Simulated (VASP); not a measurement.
# Ge (Cmcm) in VASP: further runs

The runs below take Ge through relaxation of cell and atoms, with r2SCAN.

Everything below comes from runs of VASP 6.6.1. Logs are shortened: lines on timing, memory, paths and dates and some standing lists are left out, and cuts for length are marked.

## Step 1: The cell of the first run

The structure is orthorhombic, space group Cmcm (No. 63). Conventional cell: a = 2.976 Å, b = 5.189 Å, c = 4.728 Å, α = 90.00°, β = 90.00°, γ = 90.00°. Ge (site symmetry m2m) has 12 Ge at 2.92 to 2.99 Å within 3.9 Å.

This isn't the form of Ge at room conditions, which is diamond.

## Step 2: Relaxation of cell and atoms, r2SCAN, target pressure 5 GPa, at which the enthalpy is minimised

File POSCAR:

```
Ge
1.0
    1.4880530000     -2.5946895000      0.0000000000
    1.4880530000      2.5946895000      0.0000000000
    0.0000000000      0.0000000000      4.7275960000
Ge
2
Direct
    0.6665530000      0.3334470000      0.7500000000
    0.3334470000      0.6665530000      0.2500000000
```

File INCAR.step1:

```
SYSTEM = Ge
  PREC = Accurate
  ENCUT = 550
  ISMEAR = 1
  SIGMA = 0.1
  LREAL = .False.
  LASPH = .True.
  NELM = 120
  GGA = PE
  ALGO = Normal
  EDIFF = 1E-5
  LWAVE = .True.
  LCHARG = .False.
  GGA_COMPAT = .False.
  IBRION = 2
  ISIF = 3
  EDIFFG = -0.005
  NELMIN = 4
  NSW = 100
```

File INCAR.step2:

```
SYSTEM = Ge
  PREC = Accurate
  ENCUT = 550
  EDIFF = 1E-7
  ISMEAR = 1
  SIGMA = 0.1
  LREAL = .False.
  LASPH = .True.
  NELM = 120
  ALGO = Normal
  ISIF = 3
  LWAVE = .False.
  LCHARG = .False.
  METAGGA = R2SCAN
  LMIXTAU = .True.
  IBRION = 2
  NSW = 80
  EDIFFG = -0.005
  PSTRESS = 50.0
  ISTART = 1
  GGA_COMPAT = .False.
  NELMIN = 4
```

File KPOINTS:

```
regular mesh
0
Gamma
  13 13 7
  0 0 0
```

Potentials or basis: VASP PAW PBE potentials, release 64 (Ge_d).

Launch:

```sh
$ cat potpaw_PBE.64/Ge_d/POTCAR > POTCAR
$ cp INCAR.step1 INCAR
$ mpirun -np 1 vasp_std > vasp.out
$ cp INCAR.step2 INCAR
$ mpirun -np 1 vasp_std > vasp.out
```

OUTCAR:

```text
SYSTEM = Ge
   PREC = Accurate
   ENCUT = 550
   EDIFF = 1E-7
   ISMEAR = 1
   LREAL = .False.
   LASPH = .True.
   NELM = 120
   ISIF = 3
   METAGGA = R2SCAN
   IBRION = 2
   NSW = 80
   EDIFFG = -0.005
   PSTRESS = 50.0
   ISTART = 1
   NELMIN = 4

 ion  position               nearest neighbor table
   1  0.667  0.333  0.750-
   2  0.333  0.667  0.250-

  LATTYP: Found a base centered orthorhombic cell.
 ALAT       =     2.9761060000
 B/A-ratio  =     1.7436808366
 C/A-ratio  =     1.5885173445

  Lattice vectors:

 A1 = (   1.4880530000,  -2.5946895000,   0.0000000000)
 A2 = (   1.4880530000,   2.5946895000,   0.0000000000)
 A3 = (   0.0000000000,   0.0000000000,   4.7275960000)

Analysis of symmetry for initial positions (statically):
=====================================================================
 Subroutine PRICEL returns:
 Original cell was already a primitive cell.

 Routine SETGRP: Setting up the symmetry group for a
 base centered orthorhombic supercell.

 Subroutine GETGRP returns: Found  8 space group operations
 (whereof  4 operations were pure point group operations)
 out of a pool of  8 trial point group operations.

The static configuration has the point symmetry C_2h.
 The point group associated with its full space group is D_2h.

Analysis of symmetry for dynamics (positions and initial velocities):
=====================================================================
 Subroutine PRICEL returns:
 Original cell was already a primitive cell.

 Routine SETGRP: Setting up the symmetry group for a
 base centered orthorhombic supercell.

 Subroutine GETGRP returns: Found  8 space group operations
 (whereof  4 operations were pure point group operations)
 out of a pool of  8 trial point group operations.

The dynamic configuration has the point symmetry C_2h.
 The point group associated with its full space group is D_2h.

 Subroutine INISYM returns: Found  8 space group operations
 (whereof  4 operations are pure point group operations),
 and found     1 'primitive' translations

----------------------------------------------------------------------------------------

                                     Primitive cell

[... 104 lines left out ...]
   EFERMI =   0.00;   METHOD = LEGACY
   ISMEAR =     1;   SIGMA  =   0.10  broadening in eV -4-tet -1-fermi 0-gaus
   EFERMI_NEDOS =   21; number of points for ismear=-14 and -15
   IALGO  =     38    algorithm
   IMIX   =      4    mixing-type and parameters
     AMIX     =   0.40;   BMIX     =  1.00
     AMIX_MAG =   1.60;   BMIX_MAG =  1.00
  volume/ion in A,a.u.               =      18.25       123.18
  Fermi-wavevector in a.u.,A,eV,Ry     =   1.498544  2.831837 30.553701  2.245634
  Thomas-Fermi vector in A             =   2.610289
   LORBIT       =      0    0 simple, 1 ext, 2 COOP (PROOUT), +10 PAW based schemes
   METAGGA = R2SCAN    functional components
   LHFCALC =     F    Hartree Fock is set to
   AEXX    =    0.0000 exact exchange contribution
   IVDW    =     0    specifies the selected vdW correction
   LEPSILON=     F    determine dielectric tensor
   LRPA    =     F    only Hartree local field effects (RPA)
 conjugate gradient relaxation of ions
 non-spin polarized calculation
 Methfessel and Paxton  Order N= 1 SIGMA  =   0.10
  energy-cutoff  :      550.00
  volume of cell :       36.51
 maximum number of plane-waves:      1090
   NGX = 11   NGY = 11   NGZ = 19

--------------------------------------- Ionic step        1  -------------------------------------------

 number of electron      28.0000012 magnetization

 Free energy of the ion-electron system (eV)
  ---------------------------------------------------
  ext. energy  EPLUGINS =         0.00000000
  ---------------------------------------------------
  free energy    TOTEN  =       -26.58197677 eV

  energy without entropy =      -26.58107619  energy(sigma->0) =      -26.58167658

------------------------ aborting loop because EDIFF is reached ----------------------------------------

  FORCE on cell =-STRESS in cart. coord.  units (eV):
  Direction    XX          YY          ZZ          XY          YZ          ZX
  --------------------------------------------------------------------------------------
  -------------------------------------------------------------------------------------
  Total        0.4747884      0.5676437      0.3200149      0.0000000      0.0000000      0.0000000
  in kB       20.8370643     24.9122115     14.0445134      0.0000000      0.0000000      0.0000000
  external PRESSURE =     -30.0687369 kB  Pullay stress =      50.0000000 kB
[... 97 lines left out ...]
  energy  without entropy=      -26.5524872557  energy(sigma->0) =      -26.55294908

  enthalpy is  TOTEN    =       -25.4560532075 eV   P V=        1.0971267773

[... ionic steps 4 to 14 ...]

--------------------------------------- Ionic step       15  -------------------------------------------

 number of electron      28.0000008 magnetization

------------------------ aborting loop because EDIFF is reached ----------------------------------------
[... 71 lines left out ...]
--------------------------------------- Ionic step       17  -------------------------------------------

 number of electron      28.0000009 magnetization

 Free energy of the ion-electron system (eV)
  ---------------------------------------------------
  ext. energy  EPLUGINS =         0.00000000
  ---------------------------------------------------
  free energy    TOTEN  =       -26.55804211 eV

  energy without entropy =      -26.55933552  energy(sigma->0) =      -26.55847325

 E-fermi :   7.4615     XC(G=0): -12.8903

 val. band max:        7.4133016407   @ k =   0.1538   0.1538   0.1429
 cond. band min:       7.5376587514   @ k =  -0.2308   0.2308   0.1429
 fundamental gap:      0.1243571107
 Fermi energy:         7.4615452812

 k-point     1 :       0.0000    0.0000    0.0000
  band No.  band energies     occupation
      1     -18.0688      2.00000
      2     -18.0502      2.00000
      3     -18.0497      2.00000
      4     -18.0417      2.00000
      5     -18.0380      2.00000
      6     -18.0378      2.00000
[... 481 lines left out ...]
      5     -17.9981      2.00000
      6     -17.9958      2.00000
[... 10 lines left out ...]
     17       9.3827     -0.00000
     18      12.5416      0.00000

 [... further k-points ...]

------------------------ aborting loop because EDIFF is reached ----------------------------------------

  FORCE on cell =-STRESS in cart. coord.  units (eV):
  Direction    XX          YY          ZZ          XY          YZ          ZX
  --------------------------------------------------------------------------------------
  -------------------------------------------------------------------------------------
  Total        1.0974458      1.0974335      1.0935427      0.0000000      0.0000000      0.0000000
  in kB       49.9988035     49.9982422     49.8209825      0.0000000      0.0000000      0.0000000
  external PRESSURE =      -0.0606572 kB  Pullay stress =      50.0000000 kB
[... 21 lines left out ...]
  energy  without entropy=      -26.5593355235  energy(sigma->0) =      -26.55847325

  enthalpy is  TOTEN    =       -25.4605700533 eV   P V=        1.0974720616

 reached required accuracy - stopping structural energy minimisation
```

It took 1.5 h on 1 thread of AMD EPYC 9R45 (Zen 5), shared host; peak memory 0.23 GiB.

Results:

| Item | Value |
| --- | --- |
| Free energy | -26.5580 eV |
| Relaxed volume | 17.58 Å³/atom |
| Relaxed cell | a = 2.973 Å, b = 2.973 Å, c = 4.595 Å, α = 90.00°, β = 90.00°, γ = 120.02° |
| Space group after relaxing (to 0.1 Å) | P6_3/mmc (No. 194) |
| Energy change on relaxing (the run minimises the enthalpy) | +12.0 meV/atom |
| Ionic steps | 17 |
| Pressure after relaxing | 5.0 GPa |
| Band gap on the k mesh | zero (bands 14 and 15 overlap by 10.05 eV) |

The path:
| step | energy change (eV) | largest force (eV/Å) | pressure (GPa) | volume (Å³) |
| --- | --- | --- | --- | --- |
| 1 | 0.0000 | 0.0052 | 1.99 | 36.51 |
| 2 | 0.0437 | 0.0058 | 6.20 | 34.73 |
| 3 | 0.0288 | 0.0064 | 5.12 | 35.16 |
| 4 | 0.0280 | 0.0064 | 5.05 | 35.18 |
| 5 | 0.0269 | 0.0108 | 5.07 | 35.17 |
| 6 | 0.0253 | 0.0115 | 5.05 | 35.15 |
| 7 | 0.0312 | 0.0024 | 5.37 | 35.10 |
| 8 | 0.0253 | 0.0110 | 5.10 | 35.14 |
| 9 | 0.0253 | 0.0110 | 5.10 | 35.14 |
| 10 | 0.0229 | 0.0059 | 4.91 | 35.21 |
| 11 | 0.0234 | 0.0075 | 4.96 | 35.19 |
| 12 | 0.0230 | 0.0027 | 4.92 | 35.20 |
| 13 | 0.0228 | 0.0006 | 4.89 | 35.20 |
| 14 | 0.0228 | 0.0010 | 4.90 | 35.20 |
| 15 | 0.0253 | 0.0001 | 5.12 | 35.12 |
| 16 | 0.0243 | 0.0006 | 5.04 | 35.15 |
| 17 | 0.0239 | 0.0007 | 4.99 | 35.17 |

Final structure:
```
Ge
1.0
     1.48600   -2.57492    0.00000
     1.48600    2.57492    0.00000
     0.00000    0.00000    4.59536
Ge
2
Direct
  0.66594 0.33406 0.75000
  0.33406 0.66594 0.25000
```

Levels at points of the mesh, in eV from the Fermi level:
```
           k point  band 10  band 11  band 12  band 13  band 14  band 15  band 16  band 17  band 18
(0.00, 0.00, 0.00)   -25.40   -14.52    -7.61    -6.09     6.81     6.85     9.19     9.23    11.51
```

Caveat: the cell is relaxed towards a set pressure, so the run minimises the enthalpy, not the energy; the PAW data sets were made with another functional, which shifts forces and pressure a little.

## Step 3: Relaxation of cell and atoms, r2SCAN, target pressure 10 GPa, at which the enthalpy is minimised

POSCAR is that of step 2.

File INCAR.step1:

```
SYSTEM = Ge
PREC     = Accurate       ! precision mode
ENCUT    = 550            ! plane-wave cutoff, eV
ISMEAR   = 1              ! smearing method
SIGMA    = 0.1            ! smearing width, eV
LREAL    = .False.        ! projectors in reciprocal space
LASPH    = .True.         ! aspherical terms in the spheres
NELM     = 120            ! most SCF steps
GGA      = PE             ! functional
ALGO     = Normal         ! electronic algorithm
EDIFF    = 1E-5           ! SCF threshold, eV
LWAVE    = .True.         ! write WAVECAR
LCHARG   = .False.        ! write CHGCAR
GGA_COMPAT= .False.      
IBRION   = 2              ! ionic algorithm
ISIF     = 3              ! what is computed and relaxed
EDIFFG   = -0.005         ! ionic threshold
NELMIN   = 4            
NSW      = 100            ! ionic steps
```

File INCAR.step2:

```
SYSTEM = Ge
PREC     = Accurate       ! precision mode
ENCUT    = 550            ! plane-wave cutoff, eV
EDIFF    = 1E-7           ! SCF threshold, eV
ISMEAR   = 1              ! smearing method
SIGMA    = 0.1            ! smearing width, eV
LREAL    = .False.        ! projectors in reciprocal space
LASPH    = .True.         ! aspherical terms in the spheres
NELM     = 120            ! most SCF steps
ALGO     = Normal         ! electronic algorithm
ISIF     = 3              ! what is computed and relaxed
LWAVE    = .False.        ! write WAVECAR
LCHARG   = .False.        ! write CHGCAR
METAGGA  = R2SCAN         ! meta-GGA
LMIXTAU  = .True.       
IBRION   = 2              ! ionic algorithm
NSW      = 80             ! ionic steps
EDIFFG   = -0.005         ! ionic threshold
PSTRESS  = 100.0        
ISTART   = 1            
GGA_COMPAT= .False.      
NELMIN   = 4
```

KPOINTS is that of step 2.

Potentials or basis: VASP PAW PBE potentials, release 64 (Ge_d).

Launch:

```sh
$ cat potpaw_PBE.64/Ge_d/POTCAR > POTCAR
$ cp INCAR.step1 INCAR
$ mpirun -np 1 vasp_std > vasp.out
$ cp INCAR.step2 INCAR
$ mpirun -np 1 vasp_std > vasp.out
```

It took 2.8 h on 1 thread of AMD EPYC 7R13 (Zen 3), shared host; peak memory 0.25 GiB.

The run converged. Its results:

```
Free energy                                                : -26.4830 eV
Relaxed volume                                             : 16.77 Å³/atom
Relaxed cell                                               : a = 2.924 Å, b = 2.924 Å, c = 4.531 Å, α = 90.00°, β = 90.00°, γ = 120.02°
Space group after relaxing (to 0.1 Å)                      : P6_3/mmc (No. 194)
Energy change on relaxing (the run minimises the enthalpy) : +49.5 meV/atom
Ionic steps                                                : 20
Pressure after relaxing                                    : 10.0 GPa
Band gap on the k mesh                                     : zero (bands 14 and 15 overlap by 10.51 eV)
```

Step by step:
| step | energy change (eV) | largest force (eV/Å) | pressure (GPa) | volume (Å³) |
| --- | --- | --- | --- | --- |
| 1 | 0.0000 | 0.0052 | 1.99 | 36.51 |
| 2 | 0.2327 | 0.0037 | 16.02 | 31.90 |
| 3 | 0.1072 | 0.0015 | 10.00 | 33.46 |
| 4 | 0.1109 | 0.0015 | 10.20 | 33.40 |
| 5 | 0.1046 | 0.0018 | 9.92 | 33.50 |
| 6 | 0.0856 | 0.0015 | 9.11 | 33.77 |
| 7 | 0.0580 | 0.0015 | 7.48 | 34.33 |
| 8 | 0.0812 | 0.0011 | 8.91 | 33.84 |
| 9 | 0.0807 | 0.0011 | 8.88 | 33.85 |
| 10 | 0.0794 | 0.0008 | 8.84 | 33.87 |
| 11 | 0.0800 | 0.0008 | 8.87 | 33.86 |
| 12 | 0.0818 | 0.0008 | 8.99 | 33.83 |
| 13 | 0.0854 | 0.0007 | 9.21 | 33.76 |
| 14 | 0.0930 | 0.0004 | 9.65 | 33.63 |
| 15 | 0.1093 | 0.0000 | 10.55 | 33.37 |
| 16 | 0.0993 | 0.0003 | 10.01 | 33.53 |
| 17 | 0.0989 | 0.0003 | 9.98 | 33.54 |
| 18 | 0.0989 | 0.0003 | 9.99 | 33.54 |
| 19 | 0.0989 | 0.0001 | 9.98 | 33.53 |
| 20 | 0.0989 | 0.0008 | 9.98 | 33.53 |

Final structure:
```
Ge
1.0
     1.46135   -2.53209    0.00000
     1.46135    2.53209    0.00000
     0.00000    0.00000    4.53135
Ge
2
Direct
  0.66644 0.33356 0.75000
  0.33356 0.66644 0.25000
```

Levels at points of the mesh, in eV from the Fermi level:
```tsv
k point	band 10	band 11	band 12	band 13	band 14	band 15	band 16	band 17	band 18
(0.00, 0.00, 0.00)	-25.41	-14.98	-7.73	-6.42	7.19	7.21	9.65	9.66	12.09
```

Caveat: the cell is relaxed towards a set pressure, so the run minimises the enthalpy, not the energy; the PAW data sets were made with another functional, which shifts forces and pressure a little.

The gap in the log of VASP goes by the Fermi energy; the results here count the filled bands.